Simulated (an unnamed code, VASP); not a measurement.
## One calculation of PtSe, two programs

File POSCAR:

```
PtSe
1.0
    0.0000000000      3.0374472300      3.0374472300
    3.0374472300      0.0000000000      3.0374472300
    3.0374472300      3.0374472300      0.0000000000
Pt Se
1 1
Direct
    0.0000000000      0.0000000000      0.0000000000
    0.2500000000      0.2500000000      0.2500000000
```

INCAR.step1

```
SYSTEM = PtSe
ALGO = Normal
EDIFF = 1E-5
ENCUT = 600
GGA = PE
ISMEAR = -1
LASPH = .TRUE.
LCHARG = .FALSE.
LREAL = .FALSE.
LWAVE = .TRUE.
NBANDS = 15
NELM = 80
PREC = Accurate
SIGMA = 0.05
```

The input INCAR.step2:

```
SYSTEM = PtSe
AEXX = 0.25
ALGO = Normal
EDIFF = 1E-7
EDIFFG = -0.01
ENCUT = 600
GGA = PE
HFSCREEN = 0.3
IBRION = 2
ISIF = 3
ISMEAR = -1
ISTART = 1
LASPH = .TRUE.
LCHARG = .FALSE.
LHFCALC = .TRUE.
LREAL = .FALSE.
LWAVE = .FALSE.
NELM = 80
NSW = 60
PREC = Accurate
PRECFOCK = Normal
SIGMA = 0.05
```

KPOINTS

```
k-points
0
G
  4 4 4
  0 0 0
```

The input input:

```
crystal:
  lattice:
    - [0.0, 3.03744723, 3.03744723]
    - [3.03744723, 0.0, 3.03744723]
    - [3.03744723, 3.03744723, 0.0]
  atoms:
    - { symbol: Pt, position: [0.0, 0.0, 0.0] }
    - { symbol: Se, position: [0.25, 0.25, 0.25] }
hamiltonian:
  xc: { exchange: pbe, correlation: pbe, exx: { coeff: 0.25, omega: 0.3 } }
  pseudopotentials: { kind: paw }
kpoints:
  mp_grid: { grid: [4, 4, 4] }
scf:
  occupations: { method: fermi_dirac, width: 0.05 }
output:
  forces: true
  stress: true
  eigenvalues: true
relax:
  f_tol: 0.01
  max_steps: 40
  cell: { stress_tol: 0.05 }
```

Alike in both runs: task relaxation of cell and atoms; functional PBE-based screened hybrid with a share of 0.25 of exact exchange and HFSCREEN = 0.3; k mesh 4 × 4 × 4; occupations fermi-dirac, width 0.05 eV; no spin polarisation.

|  | VASP | unnamed code |
| --- | --- | --- |
| version | VASP 6.6.1 | unnamed code |
| potentials or method | VASP PAW PBE potentials, release 64 (Pt, Se) | unnamed-code PAW |
| plane-wave cutoff (eV) | 600 | 420 |
| valence electrons in the cell | 16 | 34 |

The unnamed code gave:

| Item | Value |
| --- | --- |
| gap on the k mesh at the Fermi level, each at its own relaxed structure (eV) | none |
| relaxed volume (Å³/atom) | 22.33 |
| relaxed length of the cell vector where the two differ most in proportion (Å) | 3.982 |

**Question.** Estimate VASP's values.

**Answer.** gap on the k mesh at the Fermi level, each at its own relaxed structure (eV): none; relaxed volume (Å³/atom): 22.32; relaxed length of the cell vector where the two differ most in proportion (Å): 3.982.

VASP's potentials were made for PBE, not for PBE-based screened hybrid. A gap of «none» marks a metal or a gap that the smearing closes. VASP's potentials hold 16 valence electrons a cell and the unnamed code's 34, so a difference there can come from the potentials and not from the codes.

The k mesh is coarse, so the values compare programs but aren't converged. Spin-orbit coupling is off throughout. Noted on VASP's run: the volume moved by over 15 %. Noted on the unnamed code's run: the volume moved by over 15 %; the plane-wave basis is chosen anew once the cell has moved, so the energies of steps on either side of that aren't comparable.

Run times:

- unnamed code: 37 s of wall time on 1 NVIDIA H100 GPU, with 2 threads of an AMD EPYC 7R13 (Zen 3).

Each run was timed once on a shared host, so it is rough. The unnamed code's time covers its whole relaxation, of 6 steps. The unnamed code was a development build. These times show the scale of the cost.
